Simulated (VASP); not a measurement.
Input of a VASP 6.6.1 run:

File INCAR:

```
SYSTEM = BaSr2S3
PREC     = Accurate       ! precision mode
ENCUT    = 500            ! plane-wave cutoff, eV
EDIFF    = 1E-6           ! SCF threshold, eV
ISMEAR   = 0              ! smearing method
SIGMA    = 0.15           ! smearing width, eV
LREAL    = .False.        ! projectors in reciprocal space
LASPH    = .True.         ! aspherical terms in the spheres
NELM     = 120            ! most SCF steps
ALGO     = Normal         ! electronic algorithm
ISIF     = 2              ! what is computed and relaxed
LWAVE    = .False.        ! write WAVECAR
LCHARG   = .False.        ! write CHGCAR
GGA      = PE             ! functional
NBANDS   = 33             ! bands
GGA_COMPAT= .False.
```

KPOINTS

```
regular mesh
0
Gamma
  2 2 2
  0 0 0
```

Contents of POSCAR:

```
BaSr2S3
1.0
    7.8115327449      0.0000000036      0.0000000000
   -3.9057663755      6.7649857978      0.0000000000
    0.0000000000      0.0000000000      4.5800313216
Ba Sr S
1 2 3
Direct
    0.0000000000      0.0000000000      0.5000000000
    0.3333333333      0.6666666667      0.0000000000
    0.6666666667      0.3333333333      0.0000000000
    0.2908566795      0.0000000000      0.0000000000
    0.0000000000      0.2908566795      0.0000000000
    0.7091433205      0.7091433205      0.0000000000
```

Potentials or basis: VASP PAW PBE potentials, release 64 (Ba_sv, Sr_sv, S).

Launch:

```console
$ cat potpaw_PBE.64/Ba_sv/POTCAR potpaw_PBE.64/Sr_sv/POTCAR potpaw_PBE.64/S/POTCAR > POTCAR
$ mpirun -np 1 vasp_std > vasp.out
```

Predict the largest force.

0.053 eV/Å.

Estimate the pressure.

0.6 GPa.

Forces on the atoms (eV/Å):
```
Ba   0.000  0.000  0.000
Sr   0.000  0.000  0.000
Sr   0.000  0.000  0.000
S    0.053  0.000  0.000
S   -0.027  0.046  0.000
S   -0.027 -0.046  0.000
```

Caveat: the k points lie up to 0.69 Å⁻¹ apart.

The PBE single point behind this (6 atoms in its input) took 52 s (wall time) on one MPI rank of Intel Xeon (Emerald Rapids). The host was shared, so the time is rough.
